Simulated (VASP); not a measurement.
# Al2O3: single point with r2SCAN

Al2O3:

```
CELL_PARAMETERS angstrom
2.37957 1.37385 4.33164
-2.37957 1.37385 4.33164
0.00000 -2.74769 4.33164
ATOMIC_POSITIONS crystal
Al 0.85192 0.85192 0.85192
Al 0.64808 0.64808 0.64808
Al 0.14808 0.14808 0.14808
Al 0.35192 0.35192 0.35192
O 0.06256 0.42371 0.77681
O 0.75618 0.03648 0.47043
O 0.44979 0.73010 0.08320
O 0.94979 0.53648 0.27681
O 0.25618 0.92371 0.58320
O 0.56256 0.23010 0.97043
```

This cell differs from its parent crystal: all O atoms moved +0.125 Å, as atom 5 towards its neighbour atom 3 (Al) at 1.856 Å.

```
Program                : VASP 6.6.1
Task                   : single point
Functional             : r2SCAN
Potentials or basis    : VASP PAW PBE potentials, release 64 (Al, O)
Cutoff                 : 660 eV
k mesh                 : 6 × 6 × 6
Occupations            : gaussian, width 0.05 eV
Spin                   : no spin polarisation
Dipole correction      : no
Further INCAR settings : ALGO = Normal; EDIFF = 1e-06; NBANDS = 35
```

The pressure is 1.7 GPa and the largest force is 2.000 eV/Å. The band gap on the k mesh is 7.07 eV.

Forces in eV/Å, atoms in the order of the input:
```
Al   0.819 -1.037  0.558
Al   0.771 -1.171  0.641
Al   1.125 -1.483  0.732
Al   0.699 -1.330  0.469
O   -0.767  1.494 -0.903
O   -0.594  0.793 -0.506
O   -0.589  0.804  0.193
O   -0.268  0.881 -0.690
O   -0.781  0.404 -0.389
O   -0.417  0.645 -0.107
```

Stress tensor (GPa, compression positive):
```
 1.65 -1.12  1.51
-1.12  1.86 -1.70
 1.51 -1.70  1.68
```

Levels at points of the mesh, in eV from the valence-band top:
```
           k point  band 20  band 21  band 22  band 23  band 24  band 25  band 26  band 27  band 28  band 29
(0.00, 0.00, 0.00)    -0.62    -0.55    -0.09    -0.07     0.00     7.07    10.04    11.69    12.52    12.56
(0.50, 0.00, 0.00)    -1.33    -1.06    -0.87    -0.44    -0.18    10.29    10.35    10.43    10.88    12.69
(0.00, 0.50, 0.00)    -1.35    -1.07    -0.97    -0.36    -0.23    10.32    10.35    10.50    10.70    12.68
(0.00, 0.00, 0.50)    -1.36    -1.03    -0.92    -0.39    -0.25    10.30    10.36    10.47    10.73    12.69
(0.50, 0.50, 0.00)    -1.36    -1.15    -0.94    -0.80    -0.26    10.49    10.70    10.82    11.36    12.09
(0.50, 0.00, 0.50)    -1.30    -1.15    -0.92    -0.81    -0.29    10.48    10.68    10.77    11.38    12.14
(0.00, 0.50, 0.50)    -1.36    -1.05    -1.02    -0.74    -0.30    10.50    10.73    10.82    11.35    12.08
(0.50, 0.50, 0.50)    -2.03    -0.54    -0.53    -0.34    -0.32     9.56     9.56    11.98    11.99    13.35
```

It took 48 min on 1 thread of Intel Xeon 8259CL, on a shared host, peak memory 0.55 GiB.

Caveat: the cell differs from its parent crystal (all O atoms moved +0.125 Å, as atom 5 towards its neighbour atom 3 (Al) at 1.856 Å); the PAW data sets were made with another functional, which shifts forces and pressure a little. A k mesh can miss the band edges.
